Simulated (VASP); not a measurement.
A run of VASP 6.6.1:

The input INCAR:

```
PREC = Accurate ; ENCUT = 520
EDIFF = 1E-6 ; ISMEAR = 0
SIGMA = 0.1 ; LREAL = False
LASPH = True ; NELM = 100
ALGO = Normal ; ISIF = 2
LWAVE = False ; LCHARG = False
GGA = PE ; NBANDS = 20
```

The input KPOINTS:

```
regular mesh
0
Gamma
  9 9 14
```

The input POSCAR:

```
CaSb3
1.0
    6.3070198217      0.0000000000      0.0000000000
   -3.1535099108      5.4620393878      0.0000000000
    0.0000000000      0.0000000000      3.3827360724
Ca Sb
1 3
Direct
    0.0000000000      0.0000000000      0.0000000000
    0.5000000000      0.0000000000      0.5000000000
    0.0000000000      0.5000000000      0.5000000000
    0.5000000000      0.5000000000      0.5000000000
```

Potentials or basis: VASP PAW PBE potentials, release 64 (Ca_sv, Sb).

The run is started by

```console
$ cat potpaw_PBE.64/Ca_sv/POTCAR potpaw_PBE.64/Sb/POTCAR > POTCAR
$ mpirun -np 1 vasp_std > vasp.out
```

Hardware: 1 thread of AMD EPYC 7R13 Processor (Zen 3), with other jobs on the host.

Question: Estimate the wall time of this run.

Answer: It took 2.5 min on 1 thread of AMD EPYC 7R13 Processor (Zen 3), on a shared host, peak memory 0.35 GiB. Counts: scf iterations 11, k points 96.
